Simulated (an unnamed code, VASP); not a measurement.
**Two plane-wave programs on B2Ru3**

```
B Ru
1.0
     2.93559    0.00000    0.00000
    -1.46780    2.54230    0.00000
     0.00000    0.00000    7.44845
B Ru
2 3
Direct
  0.66667 0.33333 0.81068
  0.33333 0.66667 0.18932
  0.66667 0.33333 0.35635
  0.33333 0.66667 0.64365
  0.00000 0.00000 0.00000
```

Change from the starting cell: species swapped into the Ga3Ni2 type (P-3m1, No. 164).

Alike in both runs: functional PBE; k mesh 6 × 6 × 4; occupations gaussian, width 0.1 eV; no spin polarisation.

The unnamed code relaxed the structure, and its values are those at the end. VASP's run is a single point on that final structure, the one shown.

```csv
,VASP,unnamed code
version,VASP 6.6.1,unnamed code
potentials or method,"VASP PAW PBE potentials, release 64 (B, Ru_pv)","scalar-relativistic, plane waves, PAW"
plane-wave cutoff (eV),520,420
valence electrons in the cell,48,54
```

```csv
,VASP,unnamed code,unnamed code less VASP
gap on the k mesh at the Fermi level (eV),none,none,-
pressure (GPa),0.1,0.0,-0.08
rms of the force components (eV/Å),0.011,0.000,-0.0108
```

A gap of «none» marks a metal or a gap that the smearing closes. VASP's potentials hold 48 valence electrons a cell and the unnamed code's 54, so a difference there can come from the potentials and not from the codes.

The k mesh is coarse, so the values compare programs but aren't converged.

How long it took:

|  | unnamed code | VASP |
| --- | --- | --- |
| wall time | 126 s | not given |
| run on | 1 thread | 1 core |
| processor | Intel Xeon at 2.7 GHz | Intel Xeon 8259CL |
| launch command | `dft run input.yaml --threads 1 --pin off --max-ram 2560MiB --backend cpu --events-out ev --progress --plain --runs-dir out` | `mpirun -np 1 vasp_std > vasp.out` |

Each time is that of a single run on a shared host, so it is rough. The unnamed code's time covers its whole relaxation, of 38 steps. The unnamed code was a development build. These times show the scale of the cost.
